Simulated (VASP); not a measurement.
# ZnSe (R3m) in VASP: a series of runs

Runs on ZnSe. Level: r2SCAN. Tasks: single point.

All numbers are computed with VASP 6.6.1; they aren't measurements. Logs are shortened: lines on timing, memory, paths and dates and some standing lists are left out, and cuts for length are marked.

### 1 The cell of the first run

The structure is trigonal, space group R3m (No. 160). Conventional cell: a = 4.015 Å, b = 4.015 Å, c = 9.800 Å, α = 90.00°, β = 90.00°, γ = 120.00°. Within 3.2 Å of Zn (site symmetry 3m) lie 4 Se at 2.45 to 2.46 Å. Within 3.2 Å of Se (site symmetry 3m) lie 4 Zn at 2.45 to 2.46 Å.

### 2 Single point, r2SCAN

POSCAR reads:

```
ZnSe
1.0
    4.0147875334      0.0000000000      0.0000000000
   -2.0073937667      3.4769079931      0.0001083404
    0.0000000000      2.3180402972      3.2666415218
Zn Se
1 1
Direct
   -0.0001871217     -0.0003742434      0.0005640995
    0.2501871217      0.5003742434      0.2494359005
```

INCAR.step1 reads:

```
  PREC = Accurate
  ENCUT = 550
  ISMEAR = 0
  SIGMA = 0.02
  LREAL = F
  LASPH = T
  NELM = 120
  NBANDS = 16
  GGA = PE
  ALGO = Normal
  EDIFF = 1E-5
  LWAVE = T
  LCHARG = F
  GGA_COMPAT = F
```

INCAR.step2 reads:

```
  PREC = Accurate
  ENCUT = 550
  EDIFF = 1E-6
  ISMEAR = 0
  SIGMA = 0.02
  LREAL = F
  LASPH = T
  NELM = 120
  ALGO = Normal
  ISIF = 2
  LWAVE = F
  LCHARG = F
  METAGGA = R2SCAN
  LMIXTAU = T
  NBANDS = 16
  ISTART = 1
  GGA_COMPAT = F
```

KPOINTS reads:

```
Automatic mesh
0
Gamma
  9 9 8
```

Potentials or basis: VASP PAW PBE potentials, release 64 (Zn, Se).

Command:

```console
cat potpaw_PBE.64/Zn/POTCAR potpaw_PBE.64/Se/POTCAR > POTCAR
cp INCAR.step1 INCAR
mpirun -np 1 vasp_std > vasp.out
cp INCAR.step2 INCAR
mpirun -np 1 vasp_std > vasp.out
```

OUTCAR:

```text
PREC = Accurate
   ENCUT = 550
   EDIFF = 1E-6
   ISMEAR = 0
   LREAL = F
   LASPH = T
   NELM = 120
   ISIF = 2
   METAGGA = R2SCAN
   ISTART = 1

 ion  position               nearest neighbor table
   1  1.000  1.000  0.001-   2 2.45   2 2.46   2 2.46   2 2.46
   2  0.250  0.500  0.249-   1 2.45   1 2.46   1 2.46   1 2.46

  LATTYP: Found a base centered monoclinic cell.
 ALAT       =     6.9320165498
 B/A-ratio  =     0.5791658898
 C/A-ratio  =     0.5778301822
 COS(beta)  =    -0.5751047345

  Lattice vectors:

 A1 = (   2.0073937667,   1.1588676959,  -3.2665331814)
 A2 = (  -2.0073937667,   1.1588676959,  -3.2665331814)
 A3 = (   0.0000000000,   2.3180402972,   3.2666415218)

Analysis of symmetry for initial positions (statically):
=====================================================================
 Subroutine PRICEL returns:
 Original cell was already a primitive cell.

 Routine SETGRP: Setting up the symmetry group for a
 base centered monoclinic supercell.

 Subroutine GETGRP returns: Found  2 space group operations
 (whereof  2 operations were pure point group operations)
 out of a pool of  4 trial point group operations.

The static configuration has the point symmetry C_1h.

Analysis of symmetry for dynamics (positions and initial velocities):
=====================================================================
 Subroutine PRICEL returns:
 Original cell was already a primitive cell.

 Routine SETGRP: Setting up the symmetry group for a
 base centered monoclinic supercell.

 Subroutine GETGRP returns: Found  2 space group operations
 (whereof  2 operations were pure point group operations)
 out of a pool of  4 trial point group operations.

The dynamic configuration has the point symmetry C_1h.

 Subroutine INISYM returns: Found  2 space group operations
 (whereof  2 operations are pure point group operations),
 and found     1 'primitive' translations

----------------------------------------------------------------------------------------

                                     Primitive cell

  volume of cell :      45.5982

  direct lattice vectors                    reciprocal lattice vectors
     4.014787533  0.000000000  0.000000000     0.249079183  0.143809113 -0.102048332
    -2.007393767  3.476907993  0.000108340     0.000000000  0.287618227 -0.204096665
     0.000000000  2.318040297  3.266641522     0.000000000 -0.000009539  0.306131574

[... 76 lines left out ...]
   ICHARG =      0    charge: 1-file 2-atom 10-const
   ISPIN  =      1    spin polarized calculation?
   LNONCOLLINEAR =      F non collinear calculations
   LSORBIT =      F    spin-orbit coupling
   LASPH  =      T    aspherical Exc in radial PAW
   ENCUT  =  550.0 eV  40.42 Ry    6.36 a.u.   7.68  7.68  7.66*2*pi/ulx,y,z
   NELM   =    120;   NELMIN=  2; NELMDL=  0     # of ELM steps
   EDIFF  = 0.1E-05   stopping-criterion for ELM
   LREAL  =      F    real-space projection
   EDIFFG = 0.1E-04   stopping-criterion for IOM
   NSW    =      0    number of steps for IOM
   IBRION =     -1    ionic relax: 0-MD 1-quasi-New 2-CG
   NFREE  =      0    steps in history (QN), initial steepest desc. (CG)
   ISIF   =      2    stress and relaxation
   ISYM   =      2    0-nonsym 1-usesym 2-fastsym
   POTIM  = 0.5000    time-step for ionic-motion
   TEBEG  =    0.0;   TEEND  =   0.0 temperature during run
   PSTRESS=    0.0 pullay stress
   NELECT =      18.0000    total number of electrons
   NUPDOWN=      -1.0000    fix difference up-down
   EMIN   =  10.00;   EMAX   =-10.00  energy-range for DOS
   EFERMI =   0.00;   METHOD = LEGACY
   ISMEAR =     0;   SIGMA  =   0.02  broadening in eV -4-tet -1-fermi 0-gaus
   EFERMI_NEDOS =   21; number of points for ismear=-14 and -15
   IALGO  =     38    algorithm
   IMIX   =      4    mixing-type and parameters
     AMIX     =   0.40;   BMIX     =  1.00
     AMIX_MAG =   1.60;   BMIX_MAG =  1.00
  volume/ion in A,a.u.               =      22.80       153.86
  Fermi-wavevector in a.u.,A,eV,Ry     =   1.200927  2.269422 19.622657  1.442225
  Thomas-Fermi vector in A             =   2.336749
   LORBIT       =      0    0 simple, 1 ext, 2 COOP (PROOUT), +10 PAW based schemes
   METAGGA = R2SCAN    functional components
   LHFCALC =     F    Hartree Fock is set to
   AEXX    =    0.0000 exact exchange contribution
   IVDW    =     0    specifies the selected vdW correction
   LEPSILON=     F    determine dielectric tensor
   LRPA    =     F    only Hartree local field effects (RPA)
 non-spin polarized calculation
 Gauss-broadening in eV      SIGMA  =   0.02
  energy-cutoff  :      550.00
  volume of cell :       45.60
 maximum number of plane-waves:      1363
   NGX = 15   NGY = 15   NGZ = 15

 number of electron      17.9999992 magnetization

 Free energy of the ion-electron system (eV)
  ---------------------------------------------------
  ext. energy  EPLUGINS =         0.00000000
  ---------------------------------------------------
  free energy    TOTEN  =       -24.90934857 eV

  energy without entropy =      -24.90934857  energy(sigma->0) =      -24.90934857

 E-fermi :   1.4194     XC(G=0):  -9.9109

 val. band max:        1.2953038555   @ k =   0.0000   0.0000   0.0000
 cond. band min:       3.1405959224   @ k =   0.0000   0.0000   0.0000
 fundamental gap:      1.8452920669
 Fermi energy:         1.4194177849

 k-point     1 :       0.0000    0.0000    0.0000
  band No.  band energies     occupation
      1     -12.4193      2.00000
      2      -5.4058      2.00000
      3      -5.4057      2.00000
      4      -5.4047      2.00000
      5      -4.9994      2.00000
      6      -4.9994      2.00000
[... 433 lines left out ...]
      3      -5.1505      2.00000
      4      -5.1492      2.00000
      5      -4.9511      2.00000
      6      -4.8638      2.00000
[... 8 lines left out ...]
     15      15.7065      0.00000
     16      16.8538      0.00000

 [... further k-points ...]
[... 5 lines left out ...]
  --------------------------------------------------------------------------------------
  -------------------------------------------------------------------------------------
  Total       -0.0618483     -0.0622292      0.0213971      0.0000000      0.0000468      0.0000000
  in kB       -2.1731542     -2.1865395      0.7518263      0.0000000      0.0016446      0.0000000
  external PRESSURE =      -1.2026225 kB  Pullay stress =       0.0000000 kB

 VOLUME and BASIS-vectors are now :
 -----------------------------------------------------------------------------
  energy-cutoff  :      550.00
  volume of cell :       45.60
      direct lattice vectors                 reciprocal lattice vectors
     4.014787533  0.000000000  0.000000000     0.249079183  0.143809113 -0.102048332
    -2.007393767  3.476907993  0.000108340     0.000000000  0.287618227 -0.204096665
     0.000000000  2.318040297  3.266641522     0.000000000 -0.000009539  0.306131574

 POSITION                                       TOTAL-FORCE (eV/Angst)
 -----------------------------------------------------------------------------------
      2.00739      3.47691      0.00195         0.000000     -0.000004      0.001068
      0.00000      2.31796      0.81487         0.000000      0.000004     -0.001068
 -----------------------------------------------------------------------------------
    total drift:                               -0.000000      0.000008     -0.000264

  FREE ENERGIE OF THE ION-ELECTRON SYSTEM (eV)
  ---------------------------------------------------
  free  energy   TOTEN  =       -24.9093485717 eV

  energy  without entropy=      -24.9093485717  energy(sigma->0) =      -24.90934857
```

Wall time 14 min (1 thread of Oxide Virtual Turin-like, shared host); peak memory 0.27 GiB.

What came out:

| Item | Value |
| --- | --- |
| Free energy | -24.9093 eV |
| Pressure | -0.1 GPa |
| Band gap on the k mesh | 1.85 eV |

Stress tensor (GPa, compression positive):
```
-0.22  0.00  0.00
 0.00 -0.22  0.00
 0.00  0.00  0.08
```

Caveat: the PAW data sets were made with another functional, which shifts forces and pressure a little.

### 3 Single point, r2SCAN

POSCAR reads:

```
ZnSe
1.0
    4.0147875334      0.0000000000      0.0000000000
   -2.0073937667      3.4769079948      0.0000000000
    0.0000000000      2.3179386632      3.2617203543
Zn Se
1 1
Direct
    0.0000000000      0.0000000000      0.0000000000
    0.2500000000      0.5000000000      0.2500000000
```

INCAR.step1 reads:

```
SYSTEM = ZnSe
PREC     = Accurate       ! precision mode
ENCUT    = 550            ! plane-wave cutoff, eV
ISMEAR   = 0              ! smearing method
SIGMA    = 0.02           ! smearing width, eV
LREAL    = .FALSE.        ! projectors in reciprocal space
LASPH    = .TRUE.         ! aspherical terms in the spheres
NELM     = 120            ! most SCF steps
NBANDS   = 16             ! bands
ISYM     = 0            
GGA      = PE             ! functional
ALGO     = Normal         ! electronic algorithm
EDIFF    = 1E-5           ! SCF threshold, eV
LWAVE    = .TRUE.         ! write WAVECAR
LCHARG   = .FALSE.        ! write CHGCAR
GGA_COMPAT= .FALSE.
```

INCAR.step2 reads:

```
SYSTEM = ZnSe
PREC     = Accurate       ! precision mode
ENCUT    = 550            ! plane-wave cutoff, eV
EDIFF    = 1E-6           ! SCF threshold, eV
ISMEAR   = 0              ! smearing method
SIGMA    = 0.02           ! smearing width, eV
LREAL    = .FALSE.        ! projectors in reciprocal space
LASPH    = .TRUE.         ! aspherical terms in the spheres
NELM     = 120            ! most SCF steps
ALGO     = Normal         ! electronic algorithm
ISIF     = 2              ! what is computed and relaxed
LWAVE    = .FALSE.        ! write WAVECAR
LCHARG   = .TRUE.         ! write CHGCAR
METAGGA  = R2SCAN         ! meta-GGA
LMIXTAU  = .TRUE.       
LELF     = .TRUE.         ! ELF
LVHAR    = .TRUE.       
NBANDS   = 16             ! bands
ISYM     = 0            
ISTART   = 1            
GGA_COMPAT= .FALSE.
```

KPOINTS reads:

```
Automatic mesh
0
G
  9 9 8
  0 0 0
```

Potentials or basis: VASP PAW PBE potentials, release 64 (Zn, Se).

Command:

```console
cat potpaw_PBE.64/Zn/POTCAR potpaw_PBE.64/Se/POTCAR > POTCAR
cp INCAR.step1 INCAR
mpirun -np 1 vasp_std > vasp.out
cp INCAR.step2 INCAR
mpirun -np 1 vasp_std > vasp.out
```

OUTCAR:

```text
SYSTEM = ZnSe
   PREC = Accurate
   ENCUT = 550
   EDIFF = 1E-6
   ISMEAR = 0
   LREAL = .FALSE.
   LASPH = .TRUE.
   NELM = 120
   ISIF = 2
   METAGGA = R2SCAN
   ISYM = 0
   ISTART = 1

 ion  position               nearest neighbor table
   1  0.000  0.000  0.000-   2 2.45   2 2.46   2 2.46   2 2.46
   2  0.250  0.500  0.250-   1 2.45   1 2.46   1 2.46   1 2.46

IMPORTANT INFORMATION: All symmetrisations will be switched off!
NOSYMM: (Re-)initialisation of all symmetry stuff for point group C_1.

----------------------------------------------------------------------------------------

                                     Primitive cell

  volume of cell :      45.5305

  direct lattice vectors                    reciprocal lattice vectors
     4.014787533  0.000000000  0.000000000     0.249079183  0.143805934 -0.102195559
    -2.007393767  3.476907995  0.000000000     0.000000000  0.287611867 -0.204391117
     0.000000000  2.317938663  3.261720354     0.000000000  0.000000000  0.306586676

  length of vectors
[... 146 lines left out ...]
  ext. energy  EPLUGINS =         0.00000000
  ---------------------------------------------------
  free energy    TOTEN  =       -24.90920246 eV

  energy without entropy =      -24.90920246  energy(sigma->0) =      -24.90920246

 E-fermi :   1.4306     XC(G=0):  -9.9182

 val. band max:        1.3068122491   @ k =   0.0000   0.0000   0.0000
 cond. band min:       3.1598415887   @ k =   0.0000   0.0000   0.0000
 fundamental gap:      1.8530293396
 Fermi energy:         1.4306360971

 k-point     1 :       0.0000    0.0000    0.0000
  band No.  band energies     occupation
      1     -12.4164      2.00000
      2      -5.4003      2.00000
      3      -5.3969      2.00000
      4      -5.3969      2.00000
      5      -4.9905      2.00000
      6      -4.9905      2.00000
[... 433 lines left out ...]
      3      -5.2136      2.00000
      4      -5.2092      2.00000
      5      -4.9896      2.00000
      6      -4.9530      2.00000
[... 8 lines left out ...]
     15      14.8737      0.00000
     16      17.3203      0.00000

 [... further k-points ...]
[... 5 lines left out ...]
  --------------------------------------------------------------------------------------
  -------------------------------------------------------------------------------------
  Total       -0.0625841     -0.0624241      0.1078456     -0.0000705      0.0005978      0.0000003
  in kB       -2.2022780     -2.1966469      3.7949900     -0.0024815      0.0210362      0.0000104
  external PRESSURE =      -0.2013116 kB  Pullay stress =       0.0000000 kB

 VOLUME and BASIS-vectors are now :
 -----------------------------------------------------------------------------
  energy-cutoff  :      550.00
  volume of cell :       45.53
      direct lattice vectors                 reciprocal lattice vectors
     4.014787533  0.000000000  0.000000000     0.249079183  0.143805934 -0.102195559
    -2.007393767  3.476907995  0.000000000     0.000000000  0.287611867 -0.204391117
     0.000000000  2.317938663  3.261720354     0.000000000  0.000000000  0.306586676

 POSITION                                       TOTAL-FORCE (eV/Angst)
 -----------------------------------------------------------------------------------
      0.00000      0.00000      0.00000         0.000002     -0.000130      0.032465
      0.00000      2.31794      0.81543        -0.000002      0.000130     -0.032465
 -----------------------------------------------------------------------------------
    total drift:                                0.000001     -0.000002      0.002755

  FREE ENERGIE OF THE ION-ELECTRON SYSTEM (eV)
  ---------------------------------------------------
  free  energy   TOTEN  =       -24.9092024618 eV

  energy  without entropy=      -24.9092024618  energy(sigma->0) =      -24.90920246
```

OSZICAR.step1:

```text
N       E                     dE             d eps       ncg     rms          rms(c)
DAV:   1     0.895138402750E+02    0.89514E+02   -0.90728E+03 10408   0.134E+03
DAV:   2    -0.581788429339E+00   -0.90096E+02   -0.84788E+02 11640   0.259E+02
DAV:   3    -0.626166869499E+01   -0.56799E+01   -0.56563E+01 12744   0.624E+01
DAV:   4    -0.630827491327E+01   -0.46606E-01   -0.46601E-01 12768   0.601E+00
DAV:   5    -0.630849106336E+01   -0.21615E-03   -0.21615E-03 13264   0.374E-01    0.475E+00
DAV:   6    -0.603913408617E+01    0.26936E+00   -0.53198E-01 15632   0.239E+01    0.362E+00
DAV:   7    -0.602019063063E+01    0.18943E-01   -0.15450E-01 12080   0.351E+00    0.154E+00
DAV:   8    -0.601999110129E+01    0.19953E-03   -0.43902E-03 14168   0.664E-01    0.450E-01
DAV:   9    -0.602022317995E+01   -0.23208E-03   -0.10802E-03 12416   0.250E-01    0.662E-02
DAV:  10    -0.602032904375E+01   -0.10586E-03   -0.18498E-04 13648   0.101E-01    0.213E-02
DAV:  11    -0.602032383124E+01    0.52125E-05   -0.34938E-05 11600   0.480E-02
   1 F= -.60203238E+01 E0= -.60203238E+01  d E =-.267506E-17
```

Wall time 25 min (1 thread of Oxide Virtual Turin-like, shared host); peak memory 0.36 GiB.

What came out:

```yaml
Free_energy: -24.9092 eV
Pressure: 0.0 GPa
Largest_force: 0.032 eV/Å
Band_gap_on_the_k_mesh: 1.85 eV
```

Forces in eV/Å, atoms in the order of the input:
```
Zn   0.000  0.000  0.032
Se   0.000  0.000 -0.032
```

Stress tensor (GPa, compression positive):
```
-0.22  0.00  0.00
 0.00 -0.22  0.00
 0.00  0.00  0.38
```

Caveat: the PAW data sets were made with another functional, which shifts forces and pressure a little.

### 4 Single point, r2SCAN

POSCAR reads:

```
ZnSe
1.0
    4.0147875334      0.0000000000      0.0000000000
   -2.0073937667      3.4769079931      0.0001083404
    0.0000000000      2.3180402972      3.2666415218
Zn Se
1 1
Direct
   -0.0001871217     -0.0003742434      0.0005640995
    0.2501871217      0.5003742434      0.2494359005
```

INCAR.step1 reads:

```
SYSTEM = ZnSe
  ALGO = Normal
  EDIFF = 1E-5
  ENCUT = 550
  GGA = PE
  GGA_COMPAT = .False.
  ISMEAR = 0
  ISYM = 0
  LASPH = .True.
  LCHARG = .False.
  LREAL = .False.
  LWAVE = .True.
  NBANDS = 16
  NELM = 120
  PREC = Accurate
  SIGMA = 0.02
```

INCAR.step2 reads:

```
SYSTEM = ZnSe
  ALGO = Normal
  EDIFF = 1E-6
  ENCUT = 550
  GGA_COMPAT = .False.
  ISIF = 2
  ISMEAR = 0
  ISTART = 1
  ISYM = 0
  LASPH = .True.
  LCHARG = .False.
  LMIXTAU = .True.
  LREAL = .False.
  LWAVE = .False.
  METAGGA = R2SCAN
  NBANDS = 16
  NELM = 120
  PREC = Accurate
  SIGMA = 0.02
```

KPOINTS reads:

```
k-points
0
Gamma
  9 9 8
  0 0 0
```

Command:

```console
cat potpaw_PBE.64/Zn/POTCAR potpaw_PBE.64/Se/POTCAR > POTCAR
cp INCAR.step1 INCAR
mpirun -np 1 vasp_std > vasp.out
cp INCAR.step2 INCAR
mpirun -np 1 vasp_std > vasp.out
```

It took 24 min on 1 thread of Oxide Virtual Turin-like, shared host; peak memory 0.37 GiB.

It converged, with:

```yaml
Free_energy: -24.9093 eV
Pressure: -0.1 GPa
Band_gap_on_the_k_mesh: 1.85 eV
```

Stress tensor (GPa, compression positive):
```
-0.22  0.00  0.00
 0.00 -0.22  0.00
 0.00  0.00  0.08
```

Levels at points of the mesh, in eV from the valence-band top:
| k point | band 5 | band 6 | band 7 | band 8 | band 9 | band 10 | band 11 | band 12 | band 13 | band 14 |
| --- | --- | --- | --- | --- | --- | --- | --- | --- | --- | --- |
| (0.00, 0.00, 0.00) | -6.29 | -6.29 | -0.02 | -0.02 | 0.00 | 1.85 | 6.29 | 6.29 | 6.33 | 10.57 |
| (0.00, 0.00, 0.50) | -6.28 | -6.14 | -5.30 | -0.91 | -0.91 | 3.01 | 6.83 | 6.83 | 9.05 | 11.69 |

Caveat: the PAW data sets were made with another functional, which shifts forces and pressure a little.
